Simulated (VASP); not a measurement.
Crystal: Tl2SbP3.

```
Tl Sb P
1.0
     4.36553    0.00000    0.00000
     0.00000    4.36553    0.00000
     0.00000    0.00000    9.57653
Tl Sb P
2 1 3
Direct
  0.00000 0.50000 0.73723
  0.50000 0.00000 0.26277
  0.00000 0.00000 0.00000
  0.50000 0.50000 0.00000
  0.00000 0.50000 0.37740
  0.50000 0.00000 0.62260
```

- Program: VASP 6.6.1
- Task: relaxation of cell and atoms
- Functional: PBEsol
- Potentials or basis: VASP PAW PBE potentials, release 64 (Tl_d, Sb, P)
- Cutoff: 600 eV
- k mesh: 6 × 6 × 2
- Occupations: fermi-dirac, width 0.03 eV
- Spin: no spin polarisation

At the start: pressure -9.3 GPa; volume 30.42 Å³/atom.

Problem. How do energy, volume and symmetry change on relaxing?

Solution. Over 59 steps the energy falls by 710.8 meV/atom and the volume is 24.46 Å³/atom (-19.6 %); space group P-4m2 (No. 115, to 0.1 Å) before and after.

Step by step:
```tsv
step	energy change (eV)	largest force (eV/Å)	pressure (GPa)	volume (Å³)
1	0.0000	0.7814	-9.31	182.51
3	-2.2410	1.5139	1.21	132.97
5	-2.7151	0.5572	2.82	130.90
7	-2.7350	0.5464	3.68	130.38
9	-2.8696	0.3490	-0.91	139.30
11	-2.9122	0.1136	0.08	137.34
13	-2.9388	0.2763	0.39	137.86
15	-3.1102	0.9082	1.57	139.56
17	-3.7022	0.8320	5.44	140.29
19	-3.7050	0.8110	5.47	140.39
21	-3.7091	0.6543	5.60	140.80
23	-3.7121	0.6862	5.54	140.77
25	-3.7362	0.6607	5.27	141.21
27	-3.8222	0.5486	4.25	142.98
29	-4.0180	0.2143	0.74	150.20
31	-4.0437	0.2558	-0.87	154.52
33	-4.0650	0.2496	-0.57	153.11
35	-4.0809	0.4420	0.01	150.49
37	-4.1189	0.4492	0.34	148.36
39	-4.1809	0.1671	3.05	139.00
41	-4.1891	0.3270	2.24	141.06
43	-4.2226	0.1559	1.70	141.82
45	-4.2332	0.1372	1.26	142.53
47	-4.2560	0.1505	0.14	145.63
49	-4.2600	0.1394	-0.12	146.62
51	-4.2620	0.1037	0.14	146.29
53	-4.2642	0.0242	-0.11	147.09
55	-4.2646	0.0214	-0.01	146.82
57	-4.2647	0.0177	0.01	146.72
59	-4.2647	0.0071	0.00	146.73
```

Final structure:
```
Tl Sb P
1.0
     3.58421    0.00000    0.00000
     0.00000    3.58421    0.00000
     0.00000    0.00000   11.42194
Tl Sb P
2 1 3
Cartesian
  0.0000 1.7921 8.4593
  1.7921 0.0000 2.9626
  0.0000 3.5842 0.0000
  1.7921 1.7921 0.0000
  0.0000 1.7921 5.5260
  1.7921 0.0000 5.8959
```

Caveat: the volume moved by over 15 % at a fixed basis, so the end points are rough; the PAW data sets were made with another functional, which shifts forces and pressure a little.

Time and hardware: the PBEsol cell relaxation behind this (6 atoms in its input) took 55 min of wall time on one MPI rank of Intel Xeon Platinum 8259CL (Skylake/Cascade Lake). Launch command: `mpirun -np 1 vasp_std > vasp.out`. The host was shared with other jobs.
